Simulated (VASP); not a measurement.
A run of VASP 6.6.1 is set up as follows.

File POSCAR:

```
Sn8O16F
1.0
    4.8274600300      4.8274600300      0.0000000000
   -4.8274600300      4.8274600300      0.0000000000
    0.0000000000      0.0000000000      6.4759066800
Sn O F
8 16 1
Direct
   -0.0025030800      0.5066669600      0.2476527400
    0.5018273500     -0.0066290000      0.2482956500
   -0.0040425900      0.0090893300     -0.0039739500
    0.5033176100      0.4906697000     -0.0042638000
   -0.0026244300      0.5064028700      0.7435084400
    0.5019808600     -0.0068819800      0.7441412800
   -0.0041506800      0.0039652700      0.4959615300
    0.5034961800      0.4957944500      0.4957747400
   -0.0040023900      0.8136495600      0.2467489700
    0.5218577000      0.3012143900      0.2510375500
   -0.0216682600      0.1986084200      0.2509124700
    0.5038381200      0.6863900200      0.2464642700
    0.3064863300     -0.0539612700     -0.0031785500
    0.8099727900      0.5035707700     -0.0042285700
    0.1927959000      0.5538526800     -0.0050134600
    0.6893423700     -0.0037829600     -0.0039279000
   -0.0044473900      0.8134452400      0.7452978700
    0.5211237300      0.3011419800      0.7408146700
   -0.0224809800      0.1985885300      0.7407615800
    0.5032503800      0.6861089500      0.7450300000
    0.3041592400      0.0040685800      0.4963550100
    0.8088224400      0.5144962200      0.4956778100
    0.1951977100      0.4957004600      0.4954332500
    0.6905229700     -0.0147138900      0.4961533900
    0.2497786100      0.2499193300     -0.0042012600
```

File INCAR.step1:

```
SYSTEM = Sn8O16F
PREC = Accurate ; ENCUT = 520
ISMEAR = -1 ; SIGMA = 0.01
LREAL = Auto ; LASPH = .True.
NELM = 150 ; ISPIN = 2
MAGMOM = 0 0 0 0 0 0 0 0 0 0 -0.01 0 0.37 0 0.37 0 0 -0.01 0 0 0 0 0 0 0.39 ; NUPDOWN = 1.0
NBANDS = 130 ; GGA = PE
ALGO = Normal ; EDIFF = 1E-4
LWAVE = .True. ; LCHARG = .False.
```

Contents of INCAR.step2:

```
SYSTEM = Sn8O16F
PREC = Accurate ; ENCUT = 520
EDIFF = 1E-6 ; ISMEAR = -1
SIGMA = 0.01 ; LREAL = Auto
LASPH = .True. ; NELM = 150
ALGO = Normal ; ISIF = 2
LWAVE = .False. ; LCHARG = .False.
ISPIN = 2 ; MAGMOM = 0 0 0 0 0 0 0 0 0 0 -0.01 0 0.37 0 0.37 0 0 -0.01 0 0 0 0 0 0 0.39
LORBIT = 11 ; NUPDOWN = 1.0
METAGGA = R2SCAN ; LMIXTAU = .True.
NBANDS = 130 ; ISTART = 1
```

File KPOINTS:

```
Automatic mesh
0
Gamma
  1 1 1
  0.25 0.25 0.25
```

Potentials or basis: VASP PAW PBE potentials, release 64 (Sn_d, O, F).

The run is started by

```bash
$ cat potpaw_PBE.64/Sn_d/POTCAR potpaw_PBE.64/O/POTCAR potpaw_PBE.64/F/POTCAR > POTCAR
$ cp INCAR.step1 INCAR
$ mpirun -np 1 vasp_std > vasp.out
$ cp INCAR.step2 INCAR
$ mpirun -np 1 vasp_std > vasp.out
```

Problem. Predict the largest force.

Solution. 0.230 eV/Å.

Problem. Predict the pressure.

Solution. -4.2 GPa.

Stress tensor (GPa, compression positive):
```
-3.63  1.58  0.00
 1.58 -4.41  0.01
 0.00  0.01 -4.51
```

Caveat: the k points lie up to 0.49 Å⁻¹ apart; the PAW data sets were made with another functional, which shifts forces and pressure a little; the total moment is fixed, so each spin has its own Fermi level and the state may be an excited one.

Time and hardware: the r2SCAN single point behind this (25 atoms in its input) took 30 min of wall time on one MPI rank of AMD EPYC 7R43 (Zen 3). The host was shared with other jobs.
